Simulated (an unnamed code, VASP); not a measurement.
**LaTiH3: VASP beside the unnamed code**

```
La Ti H
1.0
     3.34194    0.00000    0.00000
     0.00000    3.23074    3.08320
     0.00000   -3.23074    3.08320
La Ti H
1 1 3
Direct
  0.50000 0.33318 0.33318
  0.00000 0.86140 0.86140
  0.50000 0.76917 0.06659
  0.50000 0.06659 0.76917
  0.00000 0.57667 0.57667
```

Change from the starting cell: species swapped into the ZrPbO3 type (Amm2, No. 38).

Alike in both runs: functional PBE; k mesh 12 × 8 × 8; occupations gaussian, width 0.1 eV; no spin polarisation.

The unnamed code relaxed the structure, and its values are those at the end. VASP's run is a single point on that final structure, the one shown.

|  | VASP | unnamed code |
| --- | --- | --- |
| version | VASP 6.6.1 | unnamed code |
| potentials or method | VASP PAW PBE potentials, release 64 (La, Ti_sv, H) | scalar-relativistic, plane waves, PAW |
| plane-wave cutoff (eV) | 520 | 420 |
| valence electrons in the cell | 26 | 26 |

```csv
,VASP,unnamed code,unnamed code less VASP
gap on the k mesh at the Fermi level (eV),none,none,-
pressure (GPa),-0.1,0.0,+0.10
rms of the force components (eV/Å),0.005,0.002,-0.0036
```

A gap of «none» marks a metal or a gap that the smearing closes.

Neither program's run includes spin-orbit coupling.

Cost of the runs:

|  | VASP | unnamed code |
| --- | --- | --- |
| wall time | not given | 7.7 min |
| run on | 1 core | 1 thread |
| processor | AMD EPYC 9R45 (Zen 5) | Intel Xeon at 2.5 GHz (Skylake/Cascade Lake) |
| launch command | `mpirun -np 1 vasp_std > vasp.out` | `dft run input.yaml --threads 1 --pin off --max-ram 2560MiB --backend cpu --events-out ev --progress --plain --runs-dir out` |

Each time is that of a single run on a host shared with other jobs, which can slow it. The unnamed code's time covers its whole relaxation, of 5 steps. The unnamed code was a development build. These times show the scale of the cost.
